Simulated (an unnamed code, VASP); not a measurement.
# Two plane-wave programs on HfB

```
Hf B
1.0
     2.39395    2.39395    0.00000
    -2.39395    2.39395    0.00000
     0.10157    0.10157    4.78790
Hf B
2 2
Cartesian
  0.0000 2.3939 0.0000
  0.0508 0.0508 2.3939
  0.0000 0.0000 0.0000
  0.0508 2.4447 2.3939
```

Change from the starting cell: shear of c along a, cell held, atoms relaxed: +3.0 %.

Alike in both runs: task single point; functional PBEsol; k mesh 16 × 16 × 12; occupations gaussian, width 0.1 eV; no spin polarisation.

|  | VASP | unnamed code |
| --- | --- | --- |
| version | VASP 6.6.1 | unnamed code |
| potentials or method | VASP PAW PBE potentials, release 64 (Hf_pv, B), cutoff 520 eV | scalar-relativistic, plane waves, PAW |
| valence electrons in the cell | 26 | 58 |

```tsv
	VASP	unnamed code	unnamed code less VASP
gap on the k mesh at the Fermi level (eV)	none	none	-
pressure (GPa)	0.3	0.0	-0.36
traceless stress, the component that is largest in VASP (GPa)	-1.26	-1.29	-0.039
```

VASP's potentials were made for PBE, not for PBEsol. A gap of «none» marks a metal or a gap that the smearing closes. VASP's potentials hold 26 valence electrons a cell and the unnamed code's 58, so a difference there can come from the potentials and not from the codes.

Neither program's run includes spin-orbit coupling.

Cost of the runs:

|  | VASP | unnamed code |
| --- | --- | --- |
| wall time | not given | 130 s |
| run on | 1 core | 1 thread |
| processor | Intel Xeon 6975P-C (Granite Rapids) | Arm Neoverse N1 |
| launch command | `mpirun -np 1 vasp_std > vasp.out` | `dft run input.yaml --threads 1 --pin off --max-ram 2560MiB --backend cpu --events-out ev --progress --plain --runs-dir out` |

Each time is that of a single run on a shared host, so it is rough. A time includes anything else that the run computed. The unnamed code was a development build.
